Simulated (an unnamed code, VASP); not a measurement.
**One calculation of Hf5F, two programs**

```xyz
6
Lattice="2.9013 0.0000 0.0000 -1.4506 2.5126 0.0000 0.0000 0.0000 14.1022" Properties=species:S:1:pos:R:3 pbc="T T T"
Hf    1.4506    0.8375   11.7801
Hf    0.0000    0.0000    9.4153
Hf    1.4506    0.8375    7.0511
Hf    0.0000    0.0000    4.6870
Hf    1.4506    0.8375    2.3222
F     0.0000    0.0000    0.0000
```

Change from the starting cell: species swapped into the MgCd5 type (P-6m2, No. 187).

Alike in both runs: task relaxation of cell and atoms; functional PBE; k mesh 6 × 6 × 2; occupations gaussian, width 0.1 eV; no spin polarisation.

|  | VASP | unnamed code |
| --- | --- | --- |
| version | VASP 6.6.1 | unnamed code |
| potentials or method | VASP PAW PBE potentials, release 64 (Hf_pv, F), cutoff 600 eV | scalar-relativistic, plane waves, PAW |
| valence electrons in the cell | 57 | 137 |

```tsv
	VASP	unnamed code	unnamed code less VASP
gap on the k mesh at the Fermi level, each at its own relaxed structure (eV)	none	none	-
relaxed volume (Å³/atom)	19.94	20.11	+0.168
relaxed length of the cell vector where the two differ most in proportion (Å)	13.715	13.778	+0.0627
```

A gap of «none» marks a metal or a gap that the smearing closes. VASP's potentials hold 57 valence electrons a cell and the unnamed code's 137, so a difference there can come from the potentials and not from the codes.

The k mesh is coarse, so the values compare programs but aren't converged. Neither program's run includes spin-orbit coupling. Noted on VASP's run: the volume moved by over 15 %.

Time and hardware:

|  | VASP | unnamed code |
| --- | --- | --- |
| wall time | not given | 175 s |
| run on | 1 core | 1 thread |
| processor | Intel Xeon 6975P-C (Granite Rapids) | Arm Neoverse V1 |
| launch command | `mpirun -np 1 vasp_std > vasp.out` | `dft run input.yaml --threads 1 --pin off --max-ram 2560MiB --backend cpu --events-out ev --progress --plain --runs-dir out` |

Each time is that of a single run on a host shared with other jobs, which can slow it. The unnamed code's time covers its whole relaxation, of 10 steps. The unnamed code was a development build. These times show the scale of the cost.
